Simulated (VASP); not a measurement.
# Ge2N in VASP: further runs

Runs on Ge2N. Level: PBE. Tasks: single point.

Everything below comes from runs of VASP 6.6.1. Logs are shortened: lines on timing, memory, paths and dates and some standing lists are left out, and cuts for length are marked.

## 1. The cell of the first run

It takes space group Cmcm (No. 63, orthorhombic). The conventional cell has a = 7.145 Å, b = 5.444 Å, c = 5.671 Å, α = 90.00°, β = 90.00°, γ = 90.00°. Within 2.9 Å of Ge (site symmetry 2) lie 2 N at 2.02 Å and 5 Ge at 2.81 to 2.88 Å. Within 2.7 Å of N (site symmetry m2m) lie 4 Ge at 2.02 Å.

The cell was generated, and may not be a known phase.

## 2. Single point, PBE

The input, INCAR:

```
PREC = Accurate
ENCUT = 520
EDIFF = 1E-7
ISMEAR = 0
SIGMA = 0.1
LREAL = F
LASPH = T
NELM = 60
ALGO = Fast
ISIF = 2
LWAVE = F
LCHARG = F
GGA = PE
NBANDS = 42
```

The input, KPOINTS:

```
Automatic mesh
0
Gamma
  4 4 6
```

The input, POSCAR:

```
Ge2N
1.0
    3.5725491908     -2.7218448136      0.0000000000
    3.5725491908      2.7218448136      0.0000000000
    0.0000000000      0.0000000000      5.6705193180
Ge N
4 2
Direct
    0.7981163095      0.7981163095      0.0000000000
    0.2018836905      0.2018836905      0.5000000000
    0.2018836905      0.2018836905      0.0000000000
    0.7981163095      0.7981163095      0.5000000000
    0.9993255971      0.0006744029      0.2500000000
    0.0006744029      0.9993255971      0.7500000000
```

Potentials or basis: VASP PAW PBE potentials, release 64 (Ge_d, N).

On the command line:

```sh
$ cat potpaw_PBE.64/Ge_d/POTCAR potpaw_PBE.64/N/POTCAR > POTCAR
$ mpirun -np 1 vasp_std > vasp.out
```

OUTCAR:

```text
PREC = Accurate
   ENCUT = 520
   EDIFF = 1E-7
   ISMEAR = 0
   LREAL = F
   LASPH = T
   NELM = 60
   ISIF = 2
   GGA = PE

 ion  position               nearest neighbor table
   1  0.798  0.798  0.000-   5 2.02   6 2.02   3 2.81   3 2.81   4 2.84   4 2.84   3 2.88
   2  0.202  0.202  0.500-   5 2.02   6 2.02   4 2.81   4 2.81   3 2.84   3 2.84   4 2.88
   3  0.202  0.202  0.000-   5 2.02   6 2.02   1 2.81   1 2.81   2 2.84   2 2.84   1 2.88
   4  0.798  0.798  0.500-   5 2.02   6 2.02   2 2.81   2 2.81   1 2.84   1 2.84   2 2.88
   5  0.999  0.001  0.250-   1 2.02   2 2.02   3 2.02   4 2.02
   6  0.001  0.999  0.750-   1 2.02   2 2.02   3 2.02   4 2.02

  LATTYP: Found a base centered orthorhombic cell.
 ALAT       =     5.4436896272
 B/A-ratio  =     1.3125469803
 C/A-ratio  =     1.0416683732

  Lattice vectors:

 A1 = (  -3.5725491908,  -2.7218448136,   0.0000000000)
 A2 = (   3.5725491908,  -2.7218448136,   0.0000000000)
 A3 = (   0.0000000000,   0.0000000000,   5.6705193180)

Analysis of symmetry for initial positions (statically):
=====================================================================
 Subroutine PRICEL returns:
 Original cell was already a primitive cell.

 Routine SETGRP: Setting up the symmetry group for a
 base centered orthorhombic supercell.

 Subroutine GETGRP returns: Found  8 space group operations
 (whereof  4 operations were pure point group operations)
 out of a pool of  8 trial point group operations.

The static configuration has the point symmetry C_2h.
 The point group associated with its full space group is D_2h.

Analysis of symmetry for dynamics (positions and initial velocities):
=====================================================================
 Subroutine PRICEL returns:
 Original cell was already a primitive cell.

 Routine SETGRP: Setting up the symmetry group for a
 base centered orthorhombic supercell.

 Subroutine GETGRP returns: Found  8 space group operations
 (whereof  4 operations were pure point group operations)
 out of a pool of  8 trial point group operations.

The dynamic configuration has the point symmetry C_2h.
 The point group associated with its full space group is D_2h.

 Subroutine INISYM returns: Found  8 space group operations
 (whereof  4 operations are pure point group operations),
 and found     1 'primitive' translations

----------------------------------------------------------------------------------------

                                     Primitive cell

  volume of cell :     110.2794

  direct lattice vectors                    reciprocal lattice vectors
     3.572549191 -2.721844814  0.000000000     0.139956085 -0.183698937  0.000000000
     3.572549191  2.721844814  0.000000000     0.139956085  0.183698937  0.000000000
     0.000000000  0.000000000  5.670519318     0.000000000  0.000000000  0.176350691

  length of vectors
     4.491274531  4.491274531  5.670519318     0.230939398  0.230939398  0.176350691

  position of ions in fractional coordinates (direct lattice)
     0.798116310  0.798116310  0.000000000
     0.201883690  0.201883690  0.500000000
     0.201883690  0.201883690  0.000000000
     0.798116310  0.798116310  0.500000000
     0.999325597  0.000674403  0.250000000
     0.000674403  0.999325597  0.750000000

  ion indices of the primitive-cell ions
   primitive index   ion index
                 1           1
                 2           2
                 3           3
                 4           4
                 5           5
                 6           6

----------------------------------------------------------------------------------------

 KPOINTS: Automatic mesh

Automatic generation of k-mesh.
 Grid dimensions read from file:
 generate k-points for:    4    4    6

 Generating k-lattice:

  Cartesian coordinates                     Fractional coordinates (reciprocal lattice)
     0.034989021 -0.045924734  0.000000000     0.250000000  0.000000000  0.000000000
     0.034989021  0.045924734  0.000000000     0.000000000  0.250000000  0.000000000
     0.000000000  0.000000000  0.029391782     0.000000000  0.000000000  0.166666667

  Length of vectors
     0.057734849  0.057734849  0.029391782

  Shift w.r.t. Gamma in fractional coordinates (k-lattice)
     0.000000000  0.000000000  0.000000000

 Subroutine IBZKPT returns following result:
 ===========================================

 Found     28 irreducible k-points:

 Following reciprocal coordinates:
            Coordinates               Weight
  0.000000  0.000000  0.000000      1.000000
  0.250000  0.000000  0.000000      4.000000
  0.500000  0.000000  0.000000      2.000000
  0.250000  0.250000  0.000000      2.000000
  0.500000  0.250000  0.000000      4.000000
 -0.250000  0.250000  0.000000      2.000000
[... 16 lines left out ...]
  0.250000  0.000000  0.500000      4.000000
  0.500000  0.000000  0.500000      2.000000
 [... further k-points ...]
   k-points           NKPTS =     28   k-points in BZ     NKDIM =     28   number of bands    NBANDS=     42
   number of dos      NEDOS =    301   number of ions     NIONS =      6
   total plane-waves  NPLWV =  54432
   dimension x,y,z NGX =    36 NGY =   36 NGZ =   42
   dimension x,y,z NGXF=    72 NGYF=   72 NGZF=   84
   ions per type =               4   2
   NGX,Y,Z   is equivalent  to a cutoff of  13.33, 13.33, 12.31 a.u.
   NGXF,Y,Z  is equivalent  to a cutoff of  26.65, 26.65, 24.63 a.u.
 SYSTEM =  unknown system
   PREC   = accura    normal or accurate (medium, high low for compatibility)
   ISTART =      0    job   : 0-new  1-cont  2-samecut
   ICHARG =      2    charge: 1-file 2-atom 10-const
   ISPIN  =      1    spin polarized calculation?
   LNONCOLLINEAR =      F non collinear calculations
   LSORBIT =      F    spin-orbit coupling
   LASPH  =      T    aspherical Exc in radial PAW
   ENCUT  =  520.0 eV  38.22 Ry    6.18 a.u.   8.35  8.35 10.54*2*pi/ulx,y,z
   NELM   =     60;   NELMIN=  2; NELMDL= -5     # of ELM steps
   EDIFF  = 0.1E-06   stopping-criterion for ELM
   LREAL  =      F    real-space projection
   EDIFFG = 0.1E-05   stopping-criterion for IOM
   NSW    =      0    number of steps for IOM
   IBRION =     -1    ionic relax: 0-MD 1-quasi-New 2-CG
   NFREE  =      0    steps in history (QN), initial steepest desc. (CG)
   ISIF   =      2    stress and relaxation
   ISYM   =      2    0-nonsym 1-usesym 2-fastsym
   POTIM  = 0.5000    time-step for ionic-motion
   TEBEG  =    0.0;   TEEND  =   0.0 temperature during run
   PSTRESS=    0.0 pullay stress
   NELECT =      66.0000    total number of electrons
   NUPDOWN=      -1.0000    fix difference up-down
   EMIN   =  10.00;   EMAX   =-10.00  energy-range for DOS
   EFERMI =   0.00;   METHOD = LEGACY
   ISMEAR =     0;   SIGMA  =   0.10  broadening in eV -4-tet -1-fermi 0-gaus
   EFERMI_NEDOS =   21; number of points for ismear=-14 and -15
   IALGO  =     68    algorithm
   IMIX   =      4    mixing-type and parameters
     AMIX     =   0.40;   BMIX     =  1.00
     AMIX_MAG =   1.60;   BMIX_MAG =  1.00
  volume/ion in A,a.u.               =      18.38       124.03
  Fermi-wavevector in a.u.,A,eV,Ry     =   1.379615  2.607095 25.896491  1.903338
  Thomas-Fermi vector in A             =   2.504568
   LORBIT       =      0    0 simple, 1 ext, 2 COOP (PROOUT), +10 PAW based schemes
   GGA     = PE    functional components
   LHFCALC =     F    Hartree Fock is set to
   AEXX    =    0.0000 exact exchange contribution
   IVDW    =     0    specifies the selected vdW correction
   LEPSILON=     F    determine dielectric tensor
   LRPA    =     F    only Hartree local field effects (RPA)
 non-spin polarized calculation
 RMM-DIIS sequential band-by-band and
 Gauss-broadening in eV      SIGMA  =   0.10
  energy-cutoff  :      520.00
  volume of cell :      110.28
 maximum number of plane-waves:      3003
 NGX is ok and might be reduce to    36

 number of electron      65.9999951 magnetization

 Free energy of the ion-electron system (eV)
  ---------------------------------------------------
  ext. energy  EPLUGINS =         0.00000000
  ---------------------------------------------------
  free energy    TOTEN  =       -31.94989983 eV

  energy without entropy =      -31.93771089  energy(sigma->0) =      -31.94380536

 E-fermi :   4.8840     XC(G=0):  -9.9377

 val. band max:        4.8507968889   @ k =   0.5000   0.2500   0.1667
 cond. band min:       4.8962985794   @ k =   0.5000   0.5000   0.5000
 fundamental gap:      0.0455016905
 Fermi energy:         4.8840425475

 k-point     1 :       0.0000    0.0000    0.0000
  band No.  band energies     occupation
      1     -20.4226      2.00000
      2     -20.4088      2.00000
      3     -20.3487      2.00000
      4     -20.3424      2.00000
      5     -20.3360      2.00000
      6     -20.3247      2.00000
[... 34 lines left out ...]
     41      10.3598      0.00000
     42      11.4259      0.00000

 k-point     2 :       0.2500    0.0000    0.0000
  band No.  band energies     occupation
      1     -20.4108      2.00000
      2     -20.4104      2.00000
      3     -20.3585      2.00000
      4     -20.3332      2.00000
      5     -20.3315      2.00000
      6     -20.3238      2.00000
[... 34 lines left out ...]
     41      10.5573      0.00000
     42      11.5566      0.00000

 k-point     3 :       0.5000    0.0000    0.0000
  band No.  band energies     occupation
      1     -20.4121      2.00000
      2     -20.3878      2.00000
      3     -20.3774      2.00000
      4     -20.3264      2.00000
      5     -20.3221      2.00000
      6     -20.3125      2.00000
[... 34 lines left out ...]
     41      10.2873      0.00000
     42      12.3944      0.00000

 k-point     4 :       0.2500    0.2500    0.0000
  band No.  band energies     occupation
      1     -20.4160      2.00000
      2     -20.4118      2.00000
      3     -20.3583      2.00000
      4     -20.3298      2.00000
      5     -20.3279      2.00000
      6     -20.3190      2.00000
[... 844 lines left out ...]
     41      10.8580      0.00000
     42      10.8582      0.00000

 k-point    23 :       0.2500    0.0000    0.5000
  band No.  band energies     occupation
      1     -20.3763      2.00000
      2     -20.3763      2.00000
      3     -20.3323      2.00000
      4     -20.3323      2.00000
      5     -20.3026      2.00000
      6     -20.3026      2.00000
[... 34 lines left out ...]
     41      10.7387      0.00000
     42      11.0581      0.00000

 k-point    24 :       0.5000    0.0000    0.5000
  band No.  band energies     occupation
      1     -20.3660      2.00000
      2     -20.3660      2.00000
      3     -20.3167      2.00000
      4     -20.3167      2.00000
      5     -20.3148      2.00000
      6     -20.3148      2.00000
[... 34 lines left out ...]
     41      10.1414      0.00000
     42      10.1831      0.00000

 [... further k-points ...]
[... 5 lines left out ...]
  --------------------------------------------------------------------------------------
  -------------------------------------------------------------------------------------
  Total        0.1261568     -0.1005779     -0.0831181      0.0000000      0.0000000      0.0000000
  in kB        1.8328499     -1.4612304     -1.2075686      0.0000000      0.0000000      0.0000000
  external PRESSURE =      -0.2786497 kB  Pullay stress =       0.0000000 kB

 VOLUME and BASIS-vectors are now :
 -----------------------------------------------------------------------------
  energy-cutoff  :      520.00
  volume of cell :      110.28
      direct lattice vectors                 reciprocal lattice vectors
     3.572549191 -2.721844814  0.000000000     0.139956085 -0.183698937  0.000000000
     3.572549191  2.721844814  0.000000000     0.139956085  0.183698937  0.000000000
     0.000000000  0.000000000  5.670519318     0.000000000  0.000000000  0.176350691

 POSITION                                       TOTAL-FORCE (eV/Angst)
 -----------------------------------------------------------------------------------
      5.70262      0.00000      0.00000        -0.016254      0.000000     -0.000000
      1.44248      0.00000      2.83526         0.016254      0.000000     -0.000000
      1.44248      0.00000      0.00000         0.016254      0.000000     -0.000000
      5.70262      0.00000      2.83526        -0.016254      0.000000     -0.000000
      3.57255     -2.71817      1.41763         0.000000     -0.008193      0.000000
      3.57255      2.71817      4.25289         0.000000      0.008193     -0.000000
 -----------------------------------------------------------------------------------
    total drift:                                0.000000      0.000000      0.000000

  FREE ENERGIE OF THE ION-ELECTRON SYSTEM (eV)
  ---------------------------------------------------
  free  energy   TOTEN  =       -31.9498998313 eV

  energy  without entropy=      -31.9377108916  energy(sigma->0) =      -31.94380536
```

It took 2.1 min on 1 thread of Oxide Virtual Turin-like, shared host; peak memory 0.24 GiB.

What came out:

| Quantity | Value |
| --- | --- |
| Free energy | -31.9499 eV |
| Pressure | 0.0 GPa |
| Largest force | 0.016 eV/Å |
| Band gap on the k mesh | zero (bands 33 and 34 overlap by 3.48 eV) |

Forces on the atoms (eV/Å):
```
Ge  -0.016  0.000  0.000
Ge   0.016  0.000  0.000
Ge   0.016  0.000  0.000
Ge  -0.016  0.000  0.000
N    0.000 -0.008  0.000
N    0.000  0.008  0.000
```

Caveat: the k points lie up to 0.36 Å⁻¹ apart, too coarse for converged energies and pressures of a metal.

## 3. Single point, PBE

The input, INCAR:

```
SYSTEM = Ge2N
PREC = Accurate
ENCUT = 520
EDIFF = 1E-6
ISMEAR = 0
SIGMA = 0.1
LREAL = .False.
LASPH = .True.
NELM = 60
ALGO = Fast
ISIF = 2
LWAVE = .False.
LCHARG = .False.
GGA = PE
NBANDS = 24
```

The input, KPOINTS:

```
Automatic mesh
0
Gamma
  12 12 16
  0 0 0
```

The input, POSCAR:

```
Ge2N
1.0
    2.6549009717     -3.6333935756      0.0000000000
    2.6549009717      3.6333935756      0.0000000000
    0.0000000000      0.0000000000      2.8549778406
Ge N
2 1
Direct
    0.1974134529      0.8025865471      0.0000000000
    0.8025865471      0.1974134529      0.0000000000
    0.0000000000      0.0000000000      0.5000000000
```

Potentials or basis: VASP PAW PBE potentials, release 64 (Ge_d, N).

On the command line:

```sh
$ cat potpaw_PBE.64/Ge_d/POTCAR potpaw_PBE.64/N/POTCAR > POTCAR
$ mpirun -np 1 vasp_std > vasp.out
```

Run time: 6.3 min. Hardware: 1 thread of Oxide Virtual Turin-like, shared host; peak memory 0.48 GiB.

The run converged. Its results:

```yaml
Free_energy: -16.0031 eV
Pressure: 0.0 GPa
Largest_force: 0.018 eV/Å
Band_gap_on_the_k_mesh: zero (an odd number of electrons rules out a gap without spin polarisation)
```

Forces in eV/Å, atoms in the order of the input:
```
Ge   0.000 -0.018  0.000
Ge   0.000  0.018  0.000
N    0.000  0.000  0.000
```

Stress tensor (GPa, compression positive):
```
-0.12  0.00  0.00
 0.00  0.08  0.00
 0.00  0.00 -0.02
```

Levels at points of the mesh, in eV from the Fermi level:
```
           k point  band 13  band 14  band 15  band 16  band 17  band 18  band 19  band 20  band 21  band 22
(0.00, 0.00, 0.00)    -8.12    -3.73    -3.53    -3.06    -1.46     3.32     5.32     6.34     7.32     8.14
(0.50, 0.00, 0.00)    -7.08    -5.08    -2.99    -1.68     1.70     2.51     2.83     5.43     6.90     8.45
(0.50, 0.50, 0.00)    -5.99    -4.73    -2.92    -2.43     0.45     0.56     5.87     5.99     7.60     8.54
(0.00, 0.00, 0.50)    -6.01    -3.65    -3.47    -2.10    -1.67    -1.06     3.34     4.22     4.50     5.05
(0.50, 0.00, 0.50)    -6.59    -6.44    -3.17    -2.38    -0.45     1.36     2.67     4.67     4.71     7.49
(0.50, 0.50, 0.50)    -7.46    -7.06    -2.46    -2.09    -1.06     1.20     2.35     5.67     5.67     6.65
```

Caveat: an odd number of electrons without spin polarisation forces a metal; a magnetic or distorted state may lie lower.

The gap in the log of VASP goes by the Fermi energy; the results here count the filled bands.